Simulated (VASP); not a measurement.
Input of a VASP 6.6.1 run:

Contents of INCAR:

```
PREC     = Accurate       # precision mode
ENCUT    = 600            # plane-wave cutoff, eV
EDIFF    = 1E-6           # SCF threshold, eV
ISMEAR   = 0              # smearing method
SIGMA    = 0.2            # smearing width, eV
LREAL    = False          # projectors in reciprocal space
LASPH    = True           # aspherical terms in the spheres
NELM     = 120            # most SCF steps
ALGO     = Normal         # electronic algorithm
ISIF     = 2              # what is computed and relaxed
LWAVE    = False          # write WAVECAR
LCHARG   = False          # write CHGCAR
GGA      = PE             # functional
NBANDS   = 35             # bands
GGA_COMPAT= False
```

KPOINTS

```
Automatic mesh
0
Gamma
  4 4 3
```

File POSCAR:

```
NaTa3O2
1.0
    3.0578313986     -3.0577128579      0.0000000000
    3.0578313986      3.0577128579      0.0000000000
    0.0000000000      0.0000000000      4.4828430227
Na Ta O
1 3 2
Direct
    0.5000000000      0.5000000000      0.5000000000
    0.0000000000      0.5000000000      0.0000000000
    0.5000000000      0.0000000000      0.0000000000
    0.0000000000      0.0000000000      0.5000000000
    0.0000000000      0.0000000000      0.0000000000
    0.5000000000      0.5000000000      0.0000000000
```

Potentials or basis: VASP PAW PBE potentials, release 64 (Na_pv, Ta_pv, O).

The run is started by

```sh
$ cat potpaw_PBE.64/Na_pv/POTCAR potpaw_PBE.64/Ta_pv/POTCAR potpaw_PBE.64/O/POTCAR > POTCAR
$ mpirun -np 1 vasp_std > vasp.out
```

Predict the band gap on the k mesh.

zero (bands 26 and 27 overlap by 1.00 eV).

What does it give for the pressure?

0.4 GPa.

Stress tensor (GPa, compression positive):
```
0.47 0.00 0.00
0.00 0.47 0.00
0.00 0.00 0.14
```

Caveat: the k points lie up to 0.47 Å⁻¹ apart, too coarse for converged energies and pressures of a metal; spin-orbit coupling is left out, which moves the levels of the heavy elements.

The PBE single point behind this (6 atoms in its input) took 86 s on one MPI rank of Intel Xeon 8259CL. The host was shared, so the time is rough.
